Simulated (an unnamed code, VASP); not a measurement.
**One calculation of ZnCu2SnSe4, two programs**

```
Zn Cu Sn Se
1.0
    -2.82960    2.82960    5.65969
     2.82960   -2.82960    5.65969
     2.82960    2.82960   -5.65969
Zn Cu Sn Se
1 2 1 4
Direct
  0.00000 0.00000 0.00000
  0.75000 0.25000 0.50000
  0.25000 0.75000 0.50000
  0.50000 0.50000 0.00000
  0.62471 0.62471 0.52178
  0.37529 0.89707 0.00000
  0.10293 0.10293 0.47822
  0.89707 0.37529 0.00000
```

Alike in both runs: functional PBEsol; k mesh 7 × 7 × 7; occupations fermi-dirac, width 0.1 eV; no spin polarisation.

The unnamed code relaxed the structure, and its values are those at the end. VASP's run is a single point on that final structure, the one shown.

|  | VASP | unnamed code |
| --- | --- | --- |
| version | VASP 6.6.1 | unnamed code |
| potentials or method | VASP PAW PBE potentials, release 64 (Zn, Cu, Sn_d, Se) | PAW plane waves |
| plane-wave cutoff (eV) | 520 | 420 |
| valence electrons in the cell | 72 | 128 |

```csv
,VASP,unnamed code,unnamed code less VASP
gap on the k mesh at the Fermi level (eV),none,none,-
pressure (GPa),0.3,0.0,-0.30
rms of the force components (eV/Å),0.007,0.002,-0.0054
```

VASP's potentials were made for PBE, not for PBEsol, and the unnamed code warns of the same on its side. A gap of «none» marks a metal or a gap that the smearing closes. The functional is the same, so the differences come from potentials, cutoffs and numerics. VASP's potentials hold 72 valence electrons a cell and the unnamed code's 128, so a difference there can come from the potentials and not from the codes.

Cost of the runs:

- unnamed code: 207 s of wall time on 2 threads of an Intel Xeon Platinum 8259CL (Skylake/Cascade Lake), started by `dft run input.yaml --threads 2 --pin off --max-ram 5632MiB --backend cpu --events-out ev --progress --plain --runs-dir out`.

Each run was timed once on a shared host, so it is rough. The unnamed code's time covers its whole relaxation, of 5 steps. The unnamed code was a development build. These times show the scale of the cost.
